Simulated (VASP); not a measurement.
# CdSe (F-43m) in VASP: vibrations by perturbation theory with LDA

Aim: the vibrations by perturbation theory of CdSe with LDA.

Program: VASP 6.6.1. These are calculated values, not measurements. Logs are shortened: lines on timing, memory, paths and dates and some standing lists are left out, and cuts for length are marked.

## (1) The cell of the first run

The structure is cubic, space group F-43m (No. 216). Conventional cell: a = 6.141 Å, b = 6.141 Å, c = 6.141 Å, α = 90.00°, β = 90.00°, γ = 90.00°. Cd (site symmetry -43m) has 4 Se at 2.66 Å within 3.5 Å. Se (site symmetry -43m) has 4 Cd at 2.66 Å within 3.5 Å.

## (2) Vibrations by perturbation theory, LDA

INCAR reads:

```
SYSTEM = CdSe
PREC = Accurate
ENCUT = 500
EDIFF = 1E-8
ISMEAR = 0
SIGMA = 0.1
LREAL = .FALSE.
LASPH = .TRUE.
NELM = 120
ALGO = Normal
ISIF = 2
LWAVE = .FALSE.
LCHARG = .FALSE.
GGA = CA
NBANDS = 16
IBRION = 8
NSW = 1
GGA_COMPAT = .FALSE.
```

KPOINTS reads:

```
Automatic mesh
0
G
  6 6 6
  0 0 0
```

POSCAR reads:

```
CdSe
1.0
    0.0000000000      3.0702710000      3.0702710000
    3.0702710000      0.0000000000      3.0702710000
    3.0702710000      3.0702710000      0.0000000000
Cd Se
1 1
Direct
    0.0000000000      0.0000000000      0.0000000000
    0.7500000000      0.7500000000      0.7500000000
```

Potentials or basis: VASP PAW LDA potentials, release 64 (Cd, Se).

Started as:

```bash
> cat potpaw_LDA.64/Cd/POTCAR potpaw_LDA.64/Se/POTCAR > POTCAR
> mpirun -np 1 vasp_std > vasp.out
```

OUTCAR:

```text
SYSTEM = CdSe
   PREC = Accurate
   ENCUT = 500
   EDIFF = 1E-8
   ISMEAR = 0
   LREAL = .FALSE.
   LASPH = .TRUE.
   NELM = 120
   ISIF = 2
   GGA = CA
   IBRION = 8
   NSW = 1

 ion  position               nearest neighbor table
   1  0.000  0.000  0.000-   2 2.66   2 2.66   2 2.66   2 2.66
   2  0.750  0.750  0.750-   1 2.66   1 2.66   1 2.66   1 2.66

  LATTYP: Found a face centered cubic cell.
 ALAT       =     6.1405420000

  Lattice vectors:

 A1 = (   0.0000000000,   3.0702710000,   3.0702710000)
 A2 = (   3.0702710000,   0.0000000000,   3.0702710000)
 A3 = (   3.0702710000,   3.0702710000,   0.0000000000)

Analysis of symmetry for initial positions (statically):
=====================================================================
 Subroutine PRICEL returns:
 Original cell was already a primitive cell.

 Routine SETGRP: Setting up the symmetry group for a
 face centered cubic supercell.

 Subroutine GETGRP returns: Found 24 space group operations
 (whereof 24 operations were pure point group operations)
 out of a pool of 48 trial point group operations.

The static configuration has the point symmetry T_d .

Analysis of symmetry for dynamics (positions and initial velocities):
=====================================================================
 Subroutine PRICEL returns:
 Original cell was already a primitive cell.

 Routine SETGRP: Setting up the symmetry group for a
 face centered cubic supercell.

 Subroutine GETGRP returns: Found 24 space group operations
 (whereof 24 operations were pure point group operations)
 out of a pool of 48 trial point group operations.

The dynamic configuration has the point symmetry T_d .

 Subroutine INISYM returns: Found 24 space group operations
 (whereof 24 operations are pure point group operations),
 and found     1 'primitive' translations

----------------------------------------------------------------------------------------

                                     Primitive cell

  volume of cell :      57.8842

  direct lattice vectors                    reciprocal lattice vectors
     0.000000000  3.070271000  3.070271000    -0.162852074  0.162852074  0.162852074
     3.070271000  0.000000000  3.070271000     0.162852074 -0.162852074  0.162852074
     3.070271000  3.070271000  0.000000000     0.162852074  0.162852074 -0.162852074

  length of vectors
     4.342018888  4.342018888  4.342018888     0.282068066  0.282068066  0.282068066

  position of ions in fractional coordinates (direct lattice)
     0.000000000  0.000000000  0.000000000
     0.750000000  0.750000000  0.750000000

  ion indices of the primitive-cell ions
   primitive index   ion index
                 1           1
                 2           2

----------------------------------------------------------------------------------------

 KPOINTS: Automatic mesh

Automatic generation of k-mesh.
 Grid dimensions read from file:
 generate k-points for:    6    6    6

 Generating k-lattice:

  Cartesian coordinates                     Fractional coordinates (reciprocal lattice)
    -0.027142012  0.027142012  0.027142012     0.166666667  0.000000000  0.000000000
     0.027142012 -0.027142012  0.027142012     0.000000000  0.166666667  0.000000000
     0.027142012  0.027142012 -0.027142012     0.000000000  0.000000000  0.166666667

  Length of vectors
     0.047011344  0.047011344  0.047011344
[... 64 lines left out ...]
     AMIX     =   0.40;   BMIX     =  1.00
     AMIX_MAG =   1.60;   BMIX_MAG =  1.00
  volume/ion in A,a.u.               =      28.94       195.31
  Fermi-wavevector in a.u.,A,eV,Ry     =   1.109121  2.095935 16.737201  1.230150
  Thomas-Fermi vector in A             =   2.245657
   LORBIT       =      0    0 simple, 1 ext, 2 COOP (PROOUT), +10 PAW based schemes
   GGA     = CA    functional components
   LHFCALC =     F    Hartree Fock is set to
   AEXX    =    0.0000 exact exchange contribution
   IVDW    =     0    specifies the selected vdW correction
   LEPSILON=     F    determine dielectric tensor
   LRPA    =     F    only Hartree local field effects (RPA)
 non-spin polarized calculation
 Gauss-broadening in eV      SIGMA  =   0.10
  energy-cutoff  :      500.00
  volume of cell :       57.88
 maximum number of plane-waves:      1484
   NGX = 15   NGY = 15   NGZ = 15

--------------------------------------- Ionic step        1  -------------------------------------------

 number of electron      18.0000006 magnetization

 Free energy of the ion-electron system (eV)
  ---------------------------------------------------
  ext. energy  EPLUGINS =         0.00000000
  ---------------------------------------------------
  free energy    TOTEN  =        -6.72669558 eV

  energy without entropy =       -6.72660479  energy(sigma->0) =       -6.72665019

 E-fermi :   0.7526     XC(G=0):  -9.1641

 val. band max:        0.5860385512   @ k =   0.0000   0.0000   0.0000
 cond. band min:       0.8879059826   @ k =   0.0000   0.0000   0.0000
 fundamental gap:      0.3018674314
 Fermi energy:         0.7525512094

 k-point     1 :       0.0000    0.0000    0.0000
  band No.  band energies     occupation
      1     -11.9031      2.00000
      2      -7.2739      2.00000
      3      -7.2739      2.00000
      4      -7.2739      2.00000
      5      -6.9249      2.00000
      6      -6.9249      2.00000
[... 283 lines left out ...]
      5      -6.8990      2.00000
      6      -6.5048      2.00000
[... 8 lines left out ...]
     15      13.1376      0.00000
     16      13.3796      0.00000

------------------------ aborting loop because EDIFF is reached ----------------------------------------

  FORCE on cell =-STRESS in cart. coord.  units (eV):
  Direction    XX          YY          ZZ          XY          YZ          ZX
  --------------------------------------------------------------------------------------
  -------------------------------------------------------------------------------------
  Total       -1.0411446     -1.0411446     -1.0411446      0.0000000      0.0000000      0.0000000
  in kB      -28.8178442    -28.8178442    -28.8178442      0.0000000      0.0000000      0.0000000
  external PRESSURE =     -28.8178442 kB  Pullay stress =       0.0000000 kB

 VOLUME and BASIS-vectors are now :
 -----------------------------------------------------------------------------
  energy-cutoff  :      500.00
  volume of cell :       57.88
      direct lattice vectors                 reciprocal lattice vectors
     0.000000000  3.070271000  3.070271000    -0.162852074  0.162852074  0.162852074
     3.070271000  0.000000000  3.070271000     0.162852074 -0.162852074  0.162852074
     3.070271000  3.070271000  0.000000000     0.162852074  0.162852074 -0.162852074

 POSITION                                       TOTAL-FORCE (eV/Angst)
 -----------------------------------------------------------------------------------
      0.00000      0.00000      0.00000        -0.000000     -0.000000     -0.000000
      4.60541      4.60541      4.60541         0.000000      0.000000      0.000000
 -----------------------------------------------------------------------------------
    total drift:                                0.000000      0.000000      0.000000

  FREE ENERGIE OF THE ION-ELECTRON SYSTEM (eV)
  ---------------------------------------------------
  free  energy   TOTEN  =        -6.7266955806 eV

  energy  without entropy=       -6.7266047917  energy(sigma->0) =       -6.72665019

[... ionic steps 2 to 3 ...]

--------------------------------------- Ionic step        4  -------------------------------------------

------------------------ aborting loop because EDIFF is reached ----------------------------------------

[... ionic steps 5 to 6 ...]

--------------------------------------- Ionic step        7  -------------------------------------------

 Free energy of the ion-electron system (eV)
  ---------------------------------------------------
  ---------------------------------------------------
  free energy    TOTEN  =        -0.08467921 eV

  energy without entropy =       -0.08467921

------------------------ aborting loop because EDIFF is reached ----------------------------------------

 INTERNAL STRAIN TENSOR  FOR ION    2  DIRECTION 1   (eV/Angst):
 -----------------------------------------------------------------------------
    -0.01054  0.00000  0.00000
     0.00000  0.00931  4.60320
     0.00000  4.60320  0.00931

 INTERNAL STRAIN TENSOR FOR ION    2 for displacements in x,y,z  (eV/Angst):
          X           Y           Z          XY          YZ          ZX
  --------------------------------------------------------------------------------
  x     0.00000     0.00000     0.00000     0.00000     4.60320     0.00000
  y     0.00000    -0.00000     0.00000     0.00000     0.00000     4.60320
  z     0.00000     0.00000     0.00000     4.60320     0.00000     0.00000

 SECOND DERIVATIVES (NOT SYMMETRIZED)
 ------------------------------------
               1X          1Y          1Z          2X          2Y          2Z
  1X    -4.268072    0.000000    0.000000    4.268072    0.000000    0.000000
  1Y     0.000000   -4.268072    0.000000    0.000000    4.268072    0.000000
  1Z     0.000000    0.000000   -4.268072    0.000000    0.000000    4.268072
  2X     4.245539    0.000000    0.000000   -4.245539    0.000000    0.000000
  2Y     0.000000    4.245539    0.000000    0.000000   -4.245539    0.000000
  2Z     0.000000    0.000000    4.245539    0.000000    0.000000   -4.245539

 Eigenvectors and eigenvalues of the dynamical matrix
 ----------------------------------------------------

   1 f  =    4.735029 THz    29.751062 2PiTHz  157.943554 cm-1    19.582496 meV
             X         Y         Z           dx          dy          dz
      0.000000  0.000000  0.000000     0.000000    0.643339    0.000000
      4.605406  4.605406  4.605406     0.000000   -0.765581    0.000000
[... 21 lines left out ...]
   6 f/i=    0.006172 THz     0.038783 2PiTHz    0.205892 cm-1     0.025527 meV
             X         Y         Z           dx          dy          dz
      0.000000  0.000000  0.000000     0.000000    0.000000    0.765581
      4.605406  4.605406  4.605406     0.000000    0.000000    0.643339

--------------------------------------------------------------------------------------------------------

 ELASTIC MODULI CONTR FROM IONIC RELAXATION (kBar)
 Direction    XX          YY          ZZ          XY          YZ          ZX
 --------------------------------------------------------------------------------
 XX          -0.0000      0.0000      0.0000     -0.0000      0.0000     -0.0000
 YY           0.0000     -0.0000     -0.0000     -0.0000     -0.0000      0.0000
 ZZ           0.0000     -0.0000     -0.0000     -0.0000     -0.0000     -0.0000
 XY          -0.0000     -0.0000     -0.0000   -141.6902     -0.0000     -0.0000
 YZ           0.0000     -0.0000     -0.0000     -0.0000   -141.6902      0.0000
 ZX          -0.0000      0.0000     -0.0000     -0.0000      0.0000   -141.6902
 --------------------------------------------------------------------------------
```

Run time: 81 s. Hardware: 1 thread of Intel Xeon (Emerald Rapids), shared host; peak memory 0.24 GiB.

What came out:

```
Highest phonon frequency at Γ, LO-TO splitting left out : 158 cm⁻¹
```

Phonon frequencies in cm⁻¹ (negative: imaginary):
```tsv
q point	frequencies
(0.000, 0.000, 0.000)	0 0 0 158 158 158
```

Caveat: the cell stands under pressure or tension, which shifts response properties.
